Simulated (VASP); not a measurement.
A run of VASP 6.6.1:

Contents of INCAR:

```
ALGO = Fast
EDIFF = 1E-7
EDIFFG = -0.005
ENCUT = 600
GGA = PS
IBRION = 2
ISIF = 3
ISMEAR = 0
LASPH = True
LCHARG = False
LREAL = False
LWAVE = False
NELM = 100
NSW = 100
PREC = Accurate
SIGMA = 0.1
```

KPOINTS

```
k-points
0
Gamma
  18 18 8
```

File POSCAR:

```
Cd
1.0
    2.9788725081      0.0000000000      0.0000000000
   -1.4894362540      2.5797792666      0.0000000000
    0.0000000000      0.0000000000      5.6176500000
Cd
2
Direct
    0.3333333333      0.6666666667      0.2500000000
    0.6666666667      0.3333333333      0.7500000000
```

Potentials or basis: VASP PAW PBE potentials, release 64 (Cd).

Command:

```bash
$ cat potpaw_PBE.64/Cd/POTCAR > POTCAR
$ mpirun -np 1 vasp_std > vasp.out
```

Hardware: 1 thread of AMD EPYC 9R45 96-Core Processor (Zen 5), with other jobs on the host.

Problem. Estimate the wall time of this run.

Solution. Run time: 3.6 min on 1 thread of AMD EPYC 9R45 96-Core Processor (Zen 5), with other jobs on the host, peak memory 0.24 GiB. Counts: scf iterations 46, k points 185, ion steps 7.
